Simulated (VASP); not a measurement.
# Ce (Im-3m) in VASP: single point with PBEsol

Aim: the single point of Ce with PBEsol.

All numbers are computed with VASP 6.6.1; they aren't measurements. Logs are shortened: lines on timing, memory, paths and dates and some standing lists are left out, and cuts for length are marked.

**1. The cell of the first run**

It takes space group Im-3m (No. 229, cubic). The conventional cell has a = 3.887 Å, b = 3.887 Å, c = 3.887 Å, α = 90.00°, β = 90.00°, γ = 90.00°. Within 4.4 Å of Ce (site symmetry m-3m) lie 14 Ce at 3.37 to 3.89 Å.

This isn't the form of Ce at room conditions, which is fcc.

**2. Single point, PBEsol, collinear spin, ferromagnetic start**

Contents of INCAR:

```
PREC = Accurate ; ENCUT = 500
EDIFF = 1E-6 ; ISMEAR = 0
SIGMA = 0.1 ; LREAL = F
LASPH = T ; NELM = 200
ALGO = Normal ; ISIF = 2
LWAVE = F ; LCHARG = T
ISPIN = 2 ; MAGMOM = 1
LORBIT = 11 ; LMAXMIX = 6
GGA = PS ; LELF = T
LVHAR = T ; NBANDS = 16
GGA_COMPAT = F
```

Contents of KPOINTS:

```
regular mesh
0
Gamma
  8 8 8
```

Contents of POSCAR:

```
Ce
1.0
    3.3658920000      0.0000000000      0.0000000000
   -1.1219639649      3.1733934230      0.0000000000
   -1.1219639649     -1.5866966370      2.7482393636
Ce
1
Direct
    0.0000000000      0.0000000000      0.0000000000
```

Potentials or basis: VASP PAW PBE potentials, release 64 (Ce).

The run is started by

```sh
$ cat potpaw_PBE.64/Ce/POTCAR > POTCAR
$ mpirun -np 1 vasp_std > vasp.out
```

OUTCAR:

```text
PREC = Accurate
   ENCUT = 500
   EDIFF = 1E-6
   ISMEAR = 0
   LREAL = F
   LASPH = T
   NELM = 200
   ISIF = 2
   ISPIN = 2
   LORBIT = 11
   GGA = PS

 ion  position               nearest neighbor table
   1  0.000  0.000  0.000-

  LATTYP: Found a body centered cubic cell.
 ALAT       =     3.8865973046

  Lattice vectors:

 A1 = (   3.3658920000,   0.0000000000,   0.0000000000)
 A2 = (  -1.1219639649,   3.1733934230,   0.0000000000)
 A3 = (  -1.1219639649,  -1.5866966370,   2.7482393636)

Analysis of symmetry for initial positions (statically):
=====================================================================
 Subroutine PRICEL returns:
 Original cell was already a primitive cell.

 Routine SETGRP: Setting up the symmetry group for a
 body centered cubic supercell.

 Subroutine GETGRP returns: Found 48 space group operations
 (whereof 48 operations were pure point group operations)
 out of a pool of 48 trial point group operations.

The static configuration has the point symmetry O_h .

Analysis of symmetry for dynamics (positions and initial velocities):
=====================================================================
 Subroutine PRICEL returns:
 Original cell was already a primitive cell.

 Routine SETGRP: Setting up the symmetry group for a
 body centered cubic supercell.

 Subroutine GETGRP returns: Found 48 space group operations
 (whereof 48 operations were pure point group operations)
 out of a pool of 48 trial point group operations.

The dynamic configuration has the point symmetry O_h .

Analysis of structural, dynamic, and magnetic symmetry:
=====================================================================
 Subroutine PRICEL returns:
 Original cell was already a primitive cell.

 Routine SETGRP: Setting up the symmetry group for a
 body centered cubic supercell.

 Subroutine GETGRP returns: Found 48 space group operations
 (whereof 48 operations were pure point group operations)
 out of a pool of 48 trial point group operations.

The overall configuration has the point symmetry O_h .

 Subroutine INISYM returns: Found 48 space group operations
 (whereof 48 operations are pure point group operations),
 and found     1 'primitive' translations

----------------------------------------------------------------------------------------

                                     Primitive cell

[... 103 lines left out ...]
   ISMEAR =     0;   SIGMA  =   0.10  broadening in eV -4-tet -1-fermi 0-gaus
   EFERMI_NEDOS =   21; number of points for ismear=-14 and -15
   IALGO  =     38    algorithm
   IMIX   =      4    mixing-type and parameters
     AMIX     =   0.40;   BMIX     =  1.00
     AMIX_MAG =   1.60;   BMIX_MAG =  1.00
  volume/ion in A,a.u.               =      29.35       198.10
  Fermi-wavevector in a.u.,A,eV,Ry     =   1.214998  2.296014 20.085207  1.476221
  Thomas-Fermi vector in A             =   2.350400
   LORBIT       =     11    0 simple, 1 ext, 2 COOP (PROOUT), +10 PAW based schemes
   GGA     = PS    functional components
   LHFCALC =     F    Hartree Fock is set to
   AEXX    =    0.0000 exact exchange contribution
   IVDW    =     0    specifies the selected vdW correction
   LEPSILON=     F    determine dielectric tensor
   LRPA    =     F    only Hartree local field effects (RPA)
 spin polarized calculation
 Gauss-broadening in eV      SIGMA  =   0.10
  energy-cutoff  :      500.00
  volume of cell :       29.35
 maximum number of plane-waves:       767
 NGX is ok and might be reduce to    28

 number of electron      12.0000000 magnetization       0.3556939

 Free energy of the ion-electron system (eV)
  ---------------------------------------------------
  ext. energy  EPLUGINS =         0.00000000
  ---------------------------------------------------
  free energy    TOTEN  =        -6.27577347 eV

  energy without entropy =       -6.25279499  energy(sigma->0) =       -6.26428423

 E-fermi :   8.0484     XC(G=0): -10.9223

 val. band max:        8.0452371491   @ k =   0.2500   0.0000  -0.0000
 cond. band min:       8.0579070080   @ k =  -0.1250   0.1250   0.1250
 fundamental gap:      0.0126698589
 Fermi energy:         8.0483647021

 spin component 1

 k-point     1 :       0.0000    0.0000    0.0000
  band No.  band energies     occupation
      1     -26.6473      1.00000
      2      -8.1630      1.00000
      3      -8.1630      1.00000
      4      -8.1630      1.00000
      5       4.9693      1.00000
      6       8.0658      0.40258
[... 435 lines left out ...]
      5       6.7211      1.00000
      6       7.6864      1.00000
[... 8 lines left out ...]
     15      11.6444      0.00000
     16      14.4357      0.00000

 [... further k-points ...]

 spin component 2

 k-point     1 :       0.0000    0.0000    0.0000
  band No.  band energies     occupation
      1     -26.5034      1.00000
      2      -8.0366      1.00000
      3      -8.0366      1.00000
      4      -8.0366      1.00000
      5       5.0688      1.00000
      6       8.2818      0.00048
[... 435 lines left out ...]
      5       6.8228      1.00000
      6       7.7884      0.99988
[... 8 lines left out ...]
     15      11.7626      0.00000
     16      14.5494      0.00000

 [... further k-points ...]

------------------------ aborting loop because EDIFF is reached ----------------------------------------

  FORCE on cell =-STRESS in cart. coord.  units (eV):
  Direction    XX          YY          ZZ          XY          YZ          ZX
  --------------------------------------------------------------------------------------
  -------------------------------------------------------------------------------------
  Total       -1.0005374     -1.0005375     -1.0005375     -0.0000000     -0.0000000     -0.0000000
  in kB      -54.6091329    -54.6091334    -54.6091351     -0.0000006     -0.0000015     -0.0000010
  external PRESSURE =     -54.6091338 kB  Pullay stress =       0.0000000 kB

 VOLUME and BASIS-vectors are now :
 -----------------------------------------------------------------------------
  energy-cutoff  :      500.00
  volume of cell :       29.35
      direct lattice vectors                 reciprocal lattice vectors
     3.365892000  0.000000000  0.000000000     0.297098065  0.105040025  0.181934654
    -1.121963965  3.173393423  0.000000000     0.000000000  0.315120083  0.181934654
    -1.121963965 -1.586696637  2.748239364     0.000000000  0.000000000  0.363869324

 POSITION                                       TOTAL-FORCE (eV/Angst)
 -----------------------------------------------------------------------------------
      0.00000      0.00000      0.00000        -0.000000      0.000000      0.000000
 -----------------------------------------------------------------------------------
    total drift:                                0.000000     -0.000000     -0.000000

  FREE ENERGIE OF THE ION-ELECTRON SYSTEM (eV)
  ---------------------------------------------------
  free  energy   TOTEN  =        -6.2757734653 eV

  energy  without entropy=       -6.2527949915  energy(sigma->0) =       -6.26428423

 total charge

# of ion       s       p       d       f       tot
--------------------------------------------------
    1        2.076   5.568   1.165   0.961   9.769

 magnetization (x)

# of ion       s       p       d       f       tot
--------------------------------------------------
    1        0.001   0.001   0.032   0.270   0.304
```

OSZICAR:

```text
N       E                     dE             d eps       ncg     rms          rms(c)
DAV:   1     0.874618841094E+02    0.87462E+02   -0.46282E+03  1904   0.858E+02
DAV:   2    -0.317084729543E+00   -0.87779E+02   -0.74680E+02  2464   0.149E+02
DAV:   3    -0.668069484193E+01   -0.63636E+01   -0.62512E+01  2032   0.549E+01
[... 12 lines left out ...]
DAV:  16    -0.627575284054E+01   -0.62829E-04   -0.62316E-05  2528   0.710E-02    0.325E-02
DAV:  17    -0.627576659289E+01   -0.13752E-04   -0.98600E-06  2808   0.225E-02    0.221E-02
DAV:  18    -0.627577152380E+01   -0.49309E-05   -0.47017E-06  1960   0.189E-02    0.118E-02
DAV:  19    -0.627577314689E+01   -0.16231E-05   -0.70570E-06  1656   0.224E-02    0.348E-03
DAV:  20    -0.627577346529E+01   -0.31840E-06   -0.53679E-07  1152   0.729E-03
   1 F= -.62757735E+01 E0= -.62642842E+01  d E =-.229785E-01  mag=     0.3569
```

Wall time 83 s (1 thread of Intel Xeon 8481C, shared host); peak memory 0.19 GiB.

What came out:

| Quantity | Value |
| --- | --- |
| Free energy | -6.2758 eV |
| Pressure | -5.5 GPa |
| Net moment | 0.36 μB per cell |
| Site moments | Ce +0.30 μB |
| Valence electrons inside the program's atomic spheres | Ce 9.77 |

Levels at points of the mesh, in eV from the Fermi level:
Spin up:
```
           k point  band 2  band 3  band 4  band 5  band 6  band 7  band 8  band 9  band 10  band 11
(0.00, 0.00, 0.00)  -16.21  -16.21  -16.21   -3.08    0.02    0.02    0.02    0.77     0.77     0.77
(0.50, 0.00, 0.00)  -18.39  -16.88  -16.25   -2.07   -0.33    0.07    0.27    0.40     0.60     0.69
(0.50, 0.50, 0.50)  -17.66  -17.66  -17.66   -2.38   -2.38    0.17    0.41    0.41     0.41     0.79
```
Spin down:
| k point | band 4 | band 5 | band 6 | band 7 | band 8 | band 9 |
| --- | --- | --- | --- | --- | --- | --- |
| (0.00, 0.00, 0.00) | -16.08 | -2.98 | 0.23 | 0.23 | 0.23 | 0.92 |
| (0.50, 0.00, 0.00) | -16.13 | -1.97 | -0.23 | 0.26 | 0.43 | 0.55 |
| (0.50, 0.50, 0.50) | -17.54 | -2.30 | -2.30 | 0.32 | 0.56 | 0.56 |

Caveat: the magnetic or orbital state may not be the lowest; the cell stands under tension; the PAW data sets were made with another functional, which shifts forces and pressure a little; spin-orbit coupling is left out, which moves the levels of the heavy elements; semilocal functionals describe open f shells poorly, which spoils levels, moments and volumes.
